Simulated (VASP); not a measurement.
# Pt (I4_1/amd) in VASP: a series of runs

The runs below take Pt through single point, with PBE.

Program: VASP 6.6.1. These are calculated values, not measurements. Logs are shortened: lines on timing, memory, paths and dates and some standing lists are left out, and cuts for length are marked.

### 1 The cell of the first run

The structure is tetragonal, space group I4_1/amd (No. 141). The conventional cell has a = 4.894 Å, b = 4.894 Å, c = 2.636 Å, α = 90.00°, β = 90.00°, γ = 90.00°. Pt (site symmetry -4m2) has 10 Pt at 2.53 to 3.15 Å within 3.3 Å.

### 2 Single point, PBE (15.79 Å³/atom)

Contents of POSCAR:

```
Pt
1.0
   -2.4470967408      2.4470967408      1.3182103778
    2.4470967408     -2.4470967408      1.3182103778
    2.4470967408      2.4470967408     -1.3182103778
Pt
2
Direct
   -0.3750000000     -0.1250000000     -0.2500000000
    0.3750000000      0.1250000000      0.2500000000
```

Contents of INCAR.step1:

```
PREC = Accurate
ENCUT = 520
EDIFF = 1E-6
ISMEAR = -1
SIGMA = 0.05
LREAL = False
LASPH = True
NELM = 80
ALGO = Normal
ISIF = 2
LWAVE = False
LCHARG = True
LMAXMIX = 4
GGA = PE
NBANDS = 17
```

Contents of KPOINTS.step1:

```
regular mesh
0
Gamma
  16 16 16
```

Contents of INCAR.step2:

```
PREC = Accurate
ENCUT = 520
EDIFF = 1E-6
ISMEAR = -5
SIGMA = 0.05
LREAL = False
LASPH = True
NELM = 80
ALGO = Normal
ISIF = 2
LWAVE = False
LCHARG = False
LMAXMIX = 4
GGA = PE
LORBIT = 11
NEDOS = 1001
ICHARG = 11
```

Contents of KPOINTS.step2:

```
regular mesh
0
Gamma
  24 24 24
```

Potentials or basis: VASP PAW PBE potentials, release 64 (Pt).

Command:

```console
cat potpaw_PBE.64/Pt/POTCAR > POTCAR
cp INCAR.step1 INCAR
cp KPOINTS.step1 KPOINTS
mpirun -np 1 vasp_std > vasp.out
cp INCAR.step2 INCAR
cp KPOINTS.step2 KPOINTS
mpirun -np 1 vasp_std > vasp.out
```

OUTCAR:

```text
PREC = Accurate
   ENCUT = 520
   EDIFF = 1E-6
   ISMEAR = -5
   LREAL = False
   LASPH = True
   NELM = 80
   ISIF = 2
   GGA = PE
   LORBIT = 11
   ICHARG = 11

 ion  position               nearest neighbor table
   1  0.625  0.875  0.750-   2 2.53   2 2.53   2 2.53   2 2.53   2 3.15   2 3.15   2 3.15   2 3.15

   2  0.375  0.125  0.250-   1 2.53   1 2.53   1 2.53   1 2.53   1 3.15   1 3.15   1 3.15   1 3.15

  LATTYP: Found a body centered tetragonal cell.
 ALAT       =     4.8941934816
 C/A-ratio  =     0.5386833940

  Lattice vectors:

 A1 = (  -2.4470967408,   2.4470967408,   1.3182103778)
 A2 = (   2.4470967408,  -2.4470967408,   1.3182103778)
 A3 = (   2.4470967408,   2.4470967408,  -1.3182103778)

Analysis of symmetry for initial positions (statically):
=====================================================================
 Subroutine PRICEL returns:
 Original cell was already a primitive cell.

 Routine SETGRP: Setting up the symmetry group for a
 body centered tetragonal supercell.

 Subroutine GETGRP returns: Found 16 space group operations
 (whereof  4 operations were pure point group operations)
 out of a pool of 16 trial point group operations.

The static configuration has the point symmetry C_2h.
 The point group associated with its full space group is D_4h.

Analysis of symmetry for dynamics (positions and initial velocities):
=====================================================================
 Subroutine PRICEL returns:
 Original cell was already a primitive cell.

 Routine SETGRP: Setting up the symmetry group for a
 body centered tetragonal supercell.

 Subroutine GETGRP returns: Found 16 space group operations
 (whereof  4 operations were pure point group operations)
 out of a pool of 16 trial point group operations.

The dynamic configuration has the point symmetry C_2h.
 The point group associated with its full space group is D_4h.

 Subroutine INISYM returns: Found 16 space group operations
 (whereof  4 operations are pure point group operations),
 and found     1 'primitive' translations

----------------------------------------------------------------------------------------

                                     Primitive cell

  volume of cell :      31.5753

  direct lattice vectors                    reciprocal lattice vectors
    -2.447096741  2.447096741  1.318210378     0.000000000  0.204323757  0.379302127
     2.447096741 -2.447096741  1.318210378     0.204323757  0.000000000  0.379302127
     2.447096741  2.447096741 -1.318210378     0.204323757  0.204323757  0.000000000

  length of vectors
     3.703274702  3.703274702  3.703274702     0.430834424  0.430834424  0.288957428

  position of ions in fractional coordinates (direct lattice)
     0.625000000  0.875000000  0.750000000
     0.375000000  0.125000000  0.250000000

  ion indices of the primitive-cell ions
   primitive index   ion index
                 1           1
                 2           2

----------------------------------------------------------------------------------------

 KPOINTS: regular mesh

Automatic generation of k-mesh.
 Grid dimensions read from file:
 generate k-points for:   24   24   24

 Generating k-lattice:

  Cartesian coordinates                     Fractional coordinates (reciprocal lattice)
     0.000000000  0.008513490  0.015804255     0.041666667  0.000000000  0.000000000
     0.008513490  0.000000000  0.015804255     0.000000000  0.041666667  0.000000000
     0.008513490  0.008513490  0.000000000     0.000000000  0.000000000  0.041666667

  Length of vectors
     0.017951434  0.017951434  0.012039893

  Shift w.r.t. Gamma in fractional coordinates (k-lattice)
     0.000000000  0.000000000  0.000000000

 TETIRR: Found  33868 inequivalent tetrahedra from    82944

 Subroutine IBZKPT returns following result:
 ===========================================

 Found   1063 irreducible k-points:

 Following reciprocal coordinates:
            Coordinates               Weight
  0.000000  0.000000  0.000000      1.000000
  0.041667 -0.000000  0.000000      8.000000
  0.083333  0.000000  0.000000      8.000000
  0.125000  0.000000  0.000000      8.000000
  0.166667  0.000000  0.000000      8.000000
  0.208333 -0.000000  0.000000      8.000000
[... 16 lines left out ...]
  0.416667  0.041667  0.000000     16.000000
  0.458333  0.041667  0.000000     16.000000
 [... further k-points ...]
   k-points           NKPTS =   1063   k-points in BZ     NKDIM =   1063   number of bands    NBANDS=     14
   number of dos      NEDOS =   1001   number of ions     NIONS =      2
   total plane-waves  NPLWV =  21952
   dimension x,y,z NGX =    28 NGY =   28 NGZ =   28
   dimension x,y,z NGXF=    56 NGYF=   56 NGZF=   56
   ions per type =               2
   NGX,Y,Z   is equivalent  to a cutoff of  12.57, 12.57, 12.57 a.u.
   NGXF,Y,Z  is equivalent  to a cutoff of  25.14, 25.14, 25.14 a.u.
 SYSTEM =  unknown system
   PREC   = accura    normal or accurate (medium, high low for compatibility)
   ISTART =      0    job   : 0-new  1-cont  2-samecut
   ICHARG =     11    charge: 1-file 2-atom 10-const
   ISPIN  =      1    spin polarized calculation?
   LNONCOLLINEAR =      F non collinear calculations
   LSORBIT =      F    spin-orbit coupling
   LASPH  =      T    aspherical Exc in radial PAW
   ENCUT  =  520.0 eV  38.22 Ry    6.18 a.u.   6.89  6.89  6.89*2*pi/ulx,y,z
   NELM   =     80;   NELMIN=  2; NELMDL=  0     # of ELM steps
   EDIFF  = 0.1E-05   stopping-criterion for ELM
   LREAL  =      F    real-space projection
   EDIFFG = 0.1E-04   stopping-criterion for IOM
   NSW    =      0    number of steps for IOM
   IBRION =     -1    ionic relax: 0-MD 1-quasi-New 2-CG
   NFREE  =      0    steps in history (QN), initial steepest desc. (CG)
   ISIF   =      2    stress and relaxation
   ISYM   =      2    0-nonsym 1-usesym 2-fastsym
   POTIM  = 0.5000    time-step for ionic-motion
   TEBEG  =    0.0;   TEEND  =   0.0 temperature during run
   PSTRESS=    0.0 pullay stress
   NELECT =      20.0000    total number of electrons
   NUPDOWN=      -1.0000    fix difference up-down
   EMIN   =  10.00;   EMAX   =-10.00  energy-range for DOS
   EFERMI =   0.00;   METHOD = LEGACY
   ISMEAR =    -5;   SIGMA  =   0.05  broadening in eV -4-tet -1-fermi 0-gaus
   EFERMI_NEDOS =   21; number of points for ismear=-14 and -15
   IALGO  =     38    algorithm
   IMIX   =      4    mixing-type and parameters
     AMIX     =   0.40;   BMIX     =  1.00
     AMIX_MAG =   1.60;   BMIX_MAG =  1.00
  volume/ion in A,a.u.               =      15.79       106.54
  Fermi-wavevector in a.u.,A,eV,Ry     =   1.405948  2.656856 26.894486  1.976689
  Thomas-Fermi vector in A             =   2.528357
   LORBIT       =     11    0 simple, 1 ext, 2 COOP (PROOUT), +10 PAW based schemes
   GGA     = PE    functional components
   LHFCALC =     F    Hartree Fock is set to
   AEXX    =    0.0000 exact exchange contribution
   IVDW    =     0    specifies the selected vdW correction
   LEPSILON=     F    determine dielectric tensor
   LRPA    =     F    only Hartree local field effects (RPA)
 non-spin polarized calculation
 Fermi weights with tetrahedron method with Bloechl corrections
  energy-cutoff  :      520.00
  volume of cell :       31.58
 maximum number of plane-waves:       865

 number of electron      20.0000000 magnetization

 Free energy of the ion-electron system (eV)
  ---------------------------------------------------
  ext. energy  EPLUGINS =         0.00000000
  ---------------------------------------------------
  free energy    TOTEN  =       -11.44854197 eV

  energy without entropy =      -11.44854197  energy(sigma->0) =      -11.44854197

 E-fermi :  10.4785     XC(G=0): -13.1258

 val. band max:       10.5152396898   @ k =   0.2500   0.1667   0.0417
 cond. band min:      10.4016504150   @ k =   0.4167   0.4167   0.0417
 fundamental gap:     -0.1135892748
 Fermi energy:        10.4785440378

 k-point     1 :       0.0000    0.0000    0.0000
  band No.  band energies     occupation
      1       0.7690      2.00000
      2       3.6897      2.00000
      3       4.3278      2.00000
      4       4.8359      2.00000
      5       5.4894      2.00000
      6       8.9687      2.00000
      7       8.9687      2.00000
      8       9.0315      2.00000
      9       9.0315      2.00000
     10      10.8608      0.00000
     11      12.0782      0.00000
     12      15.5233      0.00000
     13      15.5233      0.00000
     14      22.2736      0.00000

 k-point     2 :       0.0417   -0.0000    0.0000
  band No.  band energies     occupation
      1       0.8358      2.00000
      2       3.7215      2.00000
      3       4.3353      2.00000
      4       4.9165      2.00000
      5       5.5316      2.00000
      6       8.6812      2.00000
      7       8.6905      2.00000
      8       9.1781      2.00000
      9       9.1797      2.00000
     10      10.8442      0.00000
     11      12.0099      0.00000
     12      15.6476      0.00000
     13      15.6712      0.00000
     14      22.3348      0.00000
[... 343 lines left out ...]
      1       3.9684      2.00000
      2       4.3304      2.00000
      3       5.1200      2.00000
      4       5.5284      2.00000
      5       7.0638      2.00000
      6       7.4784      2.00000
      7       8.2141      2.00000
      8       9.3698      2.00000
      9      10.0530      2.00000
     10      10.6726     -0.07514
     11      12.2848      0.00000
     12      15.9863      0.00000
     13      17.4755      0.00000
     14      18.6555      0.00000

 k-point    24 :       0.4583    0.0417    0.0000
  band No.  band energies     occupation
      1       3.9913      2.00000
      2       4.2960      2.00000
      3       5.1880      2.00000
      4       5.3823      2.00000
      5       7.2681      2.00000
      6       7.4338      2.00000
      7       8.5931      2.00000
      8       9.2375      2.00000
      9      10.0945      2.00000
     10      10.4442      1.19779
     11      12.8679      0.00000
     12      15.4710      0.00000
     13      17.1895      0.00000
     14      18.5238      0.00000

 [... further k-points ...]

------------------------ aborting loop because EDIFF is reached ----------------------------------------

  FORCE on cell =-STRESS in cart. coord.  units (eV):
  Direction    XX          YY          ZZ          XY          YZ          ZX
  --------------------------------------------------------------------------------------
  -------------------------------------------------------------------------------------
  Total        4.0504571      4.0504571      4.1011351      0.0000000     -0.0000000      0.0000000
  in kB      205.5264044    205.5264044    208.0978855      0.0000000     -0.0000000      0.0000000
  external PRESSURE =     206.3835647 kB  Pullay stress =       0.0000000 kB

 VOLUME and BASIS-vectors are now :
 -----------------------------------------------------------------------------
  energy-cutoff  :      520.00
  volume of cell :       31.58
      direct lattice vectors                 reciprocal lattice vectors
    -2.447096741  2.447096741  1.318210378     0.000000000  0.204323757  0.379302127
     2.447096741 -2.447096741  1.318210378     0.204323757  0.000000000  0.379302127
     2.447096741  2.447096741 -1.318210378     0.204323757  0.204323757  0.000000000

 POSITION                                       TOTAL-FORCE (eV/Angst)
 -----------------------------------------------------------------------------------
      2.44710      1.22355      0.98866         0.000000      0.000000      0.000000
      0.00000      1.22355      0.32955        -0.000000     -0.000000     -0.000000
 -----------------------------------------------------------------------------------
    total drift:                               -0.000000      0.000000     -0.000000

  FREE ENERGIE OF THE ION-ELECTRON SYSTEM (eV)
  ---------------------------------------------------
  free  energy   TOTEN  =       -11.4485419735 eV

  energy  without entropy=      -11.4485419735  energy(sigma->0) =      -11.44854197

 total charge

# of ion       s       p       d       tot
------------------------------------------
    1        0.725   0.601   8.089   9.415
    2        0.725   0.601   8.089   9.415
--------------------------------------------------
tot          1.449   1.202  16.178  18.829
```

It took 16 min on 1 thread of Intel Xeon 8259CL, shared host; peak memory 0.55 GiB.

Results:

```
Valence electrons inside the program's atomic spheres : Pt 9.41
```

Levels at points of the mesh, in eV from the Fermi level:
```csv
k point,band 8,band 9,band 10,band 11,band 12,band 13
"(0.00, 0.00, 0.00)",-1.45,-1.45,0.38,1.60,5.04,5.04
"(0.50, 0.00, 0.00)",-1.27,-0.42,-0.14,2.40,4.98,6.74
"(0.50, 0.50, 0.00)",-2.45,-0.65,-0.65,-0.33,-0.33,12.24
"(0.50, 0.50, 0.50)",-1.25,-1.16,-1.16,-0.91,-0.91,5.07
```

Caveat: spin-orbit coupling is left out, which moves the levels of the heavy elements.

### 3 Single point, PBE

This run uses another cell than the first one, of 17.16 Å³/atom.

Contents of POSCAR:

```
Pt
1.0
   -2.5158380979      2.5158380979      1.3556069830
    2.5158380979     -2.5158380979      1.3556069830
    2.5158380979      2.5158380979     -1.3556069830
Pt
2
Direct
   -0.3750000000     -0.1250000000     -0.2500000000
    0.3750000000      0.1250000000      0.2500000000
```

Contents of INCAR.step1:

```
SYSTEM = Pt
PREC = Accurate ; ENCUT = 520
EDIFF = 1E-6 ; ISMEAR = -1
SIGMA = 0.05 ; LREAL = .False.
LASPH = .True. ; NELM = 60
ALGO = Normal ; ISIF = 2
LWAVE = .False. ; LCHARG = .True.
LMAXMIX = 4 ; GGA = PE
NBANDS = 17
```

Contents of KPOINTS.step1:

```
regular mesh
0
Gamma
  16 16 16
  0 0 0
```

Contents of INCAR.step2:

```
SYSTEM = Pt
PREC = Accurate ; ENCUT = 520
EDIFF = 1E-6 ; ISMEAR = -5
SIGMA = 0.05 ; LREAL = .False.
LASPH = .True. ; NELM = 60
ALGO = Normal ; ISIF = 2
LWAVE = .False. ; LCHARG = .False.
LMAXMIX = 4 ; GGA = PE
LORBIT = 10 ; NBANDS = 17
NEDOS = 1001 ; ICHARG = 11
```

Contents of KPOINTS.step2:

```
regular mesh
0
Gamma
  24 24 24
  0 0 0
```

Potentials or basis: VASP PAW PBE potentials, release 64 (Pt).

Command:

```console
cat potpaw_PBE.64/Pt/POTCAR > POTCAR
cp INCAR.step1 INCAR
cp KPOINTS.step1 KPOINTS
mpirun -np 1 vasp_std > vasp.out
cp INCAR.step2 INCAR
cp KPOINTS.step2 KPOINTS
mpirun -np 1 vasp_std > vasp.out
```

Run time: 18 min. Hardware: 1 thread of Intel Xeon 8259CL, shared host; peak memory 0.64 GiB.

The run converged. Its results:

```yaml
Valence_electrons_inside_the_program's_atomic_spheres: Pt 9.21
```

Levels at points of the mesh, in eV from the Fermi level:
```csv
k point,band 6,band 7,band 8,band 9,band 10,band 11,band 12,band 13,band 14,band 15
"(0.00, 0.00, 0.00)",-1.33,-1.33,-1.27,-1.27,0.30,1.36,5.00,5.00,10.60,14.67
"(0.50, 0.00, 0.00)",-2.61,-1.52,-1.10,-0.38,-0.10,2.19,4.44,6.46,7.85,10.29
"(0.50, 0.50, 0.00)",-3.61,-2.17,-2.17,-0.58,-0.58,-0.29,-0.29,11.77,11.77,12.95
"(0.50, 0.50, 0.50)",-1.88,-1.12,-1.12,-1.03,-1.03,-0.53,-0.53,4.50,4.50,17.05
```

Caveat: spin-orbit coupling is left out, which moves the levels of the heavy elements.
